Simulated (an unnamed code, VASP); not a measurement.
## Ti3Si in VASP and in the unnamed code

```
Ti Si
1.0
     5.62856    0.00000    0.00000
    -2.81428    4.87448    0.00000
     0.00000    0.00000    4.50395
Ti Si
6 2
Cartesian
  1.4509 0.8377 3.3780
  4.1777 0.8377 3.3780
  2.8143 3.1991 3.3780
  1.3634 4.0368 1.1260
  -1.3634 4.0368 1.1260
  0.0000 1.6753 1.1260
  0.0000 3.2497 3.3780
  2.8143 1.6248 1.1260
```

Alike in both runs: functional r2SCAN; k mesh 6 × 6 × 8; occupations gaussian, width 0.1 eV; no spin polarisation.

The unnamed code relaxed the structure, and its values are those at the end. VASP's run is a single point on that final structure, the one shown.

|  | VASP | unnamed code |
| --- | --- | --- |
| version | VASP 6.6.1 | unnamed code |
| potentials or method | VASP PAW PBE potentials, release 64 (Ti_sv, Si) | scalar-relativistic, plane waves, PAW |
| plane-wave cutoff (eV) | 520 | 500 |
| valence electrons in the cell | 80 | 80 |

The unnamed code gave:

- gap on the k mesh at the Fermi level (eV): none
- pressure (GPa): 0.0
- rms of the force components (eV/Å): 0.000

Estimate VASP's values.

gap on the k mesh at the Fermi level (eV): none; pressure (GPa): 0.4; rms of the force components (eV/Å): 0.006.

VASP's potentials were made for PBE, not for r2SCAN. A gap of «none» marks a metal or a gap that the smearing closes.

Cost of the runs:

|  | VASP | unnamed code |
| --- | --- | --- |
| wall time | not given | 46 s |
| run on | 1 core | 2 threads |
| processor | virtual AMD Turin | Intel Xeon Platinum 8259CL (Skylake/Cascade Lake) |
| launch command | `mpirun -np 1 vasp_std > vasp.out` | `dft run input.yaml --threads 2 --pin off --max-ram 5120MiB --backend cpu --events-out ev --progress --plain --runs-dir out` |

Each run was timed once on a host shared with other jobs, which can slow it. The unnamed code's time covers its whole relaxation, of 4 steps. The unnamed code was a development build. These times show the scale of the cost.
